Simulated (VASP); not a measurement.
Wanted: the native input for a VASP 6.6.1 run.

```
Task                   : single point
Functional             : r2SCAN
Potentials or basis    : VASP PAW PBE potentials, release 64 (B_h, N_h)
Cutoff                 : 1460 eV
k mesh                 : 12 × 12 × 12
Occupations            : gaussian, width 0.05 eV
Spin                   : no spin polarisation
Dipole correction      : no
Further INCAR settings : ALGO = Normal; EDIFF = 1e-06; NBANDS = 11
```

The system is BN.

```
B N
1.0
     0.00000    1.73262    1.94920
     1.73262    0.00000    1.94920
     1.73262    1.73262    0.00000
B N
1 1
Cartesian
  0.0000 0.0000 0.0000
  2.5989 2.5989 2.9238
```

This cell differs from its parent crystal: strain -0.040 along x and y, +0.080 along z.

The input as run:

POSCAR

```
BN
1.0
    0.0000000000      1.7326212049      1.9491988555
    1.7326212049      0.0000000000      1.9491988555
    1.7326212049      1.7326212049      0.0000000000
B N
1 1
Direct
    0.0000000000      0.0000000000      0.0000000000
    0.7500000000      0.7500000000      0.7500000000
```

INCAR.step1

```
SYSTEM = BN
ALGO = Normal ; EDIFF = 1E-5
ENCUT = 1460 ; GGA = PE
GGA_COMPAT = .FALSE. ; ISMEAR = 0
LASPH = .TRUE. ; LCHARG = .FALSE.
LREAL = .FALSE. ; LWAVE = .TRUE.
NBANDS = 11 ; NELM = 120
PREC = Accurate ; SIGMA = 0.05
```

INCAR.step2

```
SYSTEM = BN
ALGO = Normal ; EDIFF = 1E-6
ENCUT = 1460 ; GGA_COMPAT = .FALSE.
ISIF = 2 ; ISMEAR = 0
ISTART = 1 ; LASPH = .TRUE.
LCHARG = .FALSE. ; LMIXTAU = .TRUE.
LREAL = .FALSE. ; LWAVE = .FALSE.
METAGGA = R2SCAN ; NBANDS = 11
NELM = 120 ; PREC = Accurate
SIGMA = 0.05
```

KPOINTS

```
k-points
0
G
  12 12 12
  0 0 0
```

Potentials or basis: VASP PAW PBE potentials, release 64 (B_h, N_h).

Launch:

```console
$ cat potpaw_PBE.64/B_h/POTCAR potpaw_PBE.64/N_h/POTCAR > POTCAR
$ cp INCAR.step1 INCAR
$ mpirun -np 1 vasp_std > vasp.out
$ cp INCAR.step2 INCAR
$ mpirun -np 1 vasp_std > vasp.out
```

It gave:

* Pressure: 1.6 GPa
* Band gap on the k mesh: 3.90 eV (least direct gap 8.69 eV)

Caveat: the cell differs from its parent crystal (strain -0.040 along x and y, +0.080 along z); the stress differs along the axes, from -58 to 32 GPa; the PAW data sets were made with another functional, which shifts forces and pressure a little.

It took 4.4 min on 1 thread of Intel(R) Xeon(R) Platinum 8488C (Sapphire Rapids), with other jobs on the host, peak memory 0.26 GiB.
